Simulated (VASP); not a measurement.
Wanted: the native input for a VASP 6.6.1 run.

- Task: single point
- Functional: LDA
- Potentials or basis: VASP PAW LDA potentials, release 64 (Li_sv, H)
- Cutoff: 750 eV
- k mesh: 8 × 8 × 8
- Occupations: gaussian, width 0.1 eV
- Spin: no spin polarisation
- Dipole correction: no
- Further INCAR settings: ALGO = Normal; EDIFF = 1e-06; NBANDS = 9

The structure of LiH lies in POSCAR:

```
LiH
1.0
    0.0000000000      2.0367500000      2.0367500000
    2.0367500000      0.0000000000      2.0367500000
    2.0367500000      2.0367500000      0.0000000000
Li H
1 1
Direct
    0.0000000000      0.0000000000      0.0000000000
    0.5000000000      0.5000000000      0.5000000000
```

The input as run:

INCAR

```
SYSTEM = LiH
ALGO = Normal
EDIFF = 1E-6
ENCUT = 750
GGA_COMPAT = .False.
ISIF = 2
ISMEAR = 0
LASPH = .True.
LCHARG = .False.
LREAL = .False.
LWAVE = .False.
NBANDS = 9
NELM = 120
PREC = Accurate
SIGMA = 0.1
```

KPOINTS

```
k-points
0
Gamma
  8 8 8
  0 0 0
```

Potentials or basis: VASP PAW LDA potentials, release 64 (Li_sv, H).

Run with:

```bash
$ cat potpaw_LDA.64/Li_sv/POTCAR potpaw_LDA.64/H/POTCAR > POTCAR
$ mpirun -np 1 vasp_std > vasp.out
```

It gave:

The pressure is -4.2 GPa and the band gap on the k mesh is 2.65 eV.

Caveat: the cell stands under tension.

It used 7.2 s of CPU time on 1 thread of Intel Xeon 8481C (shared host).
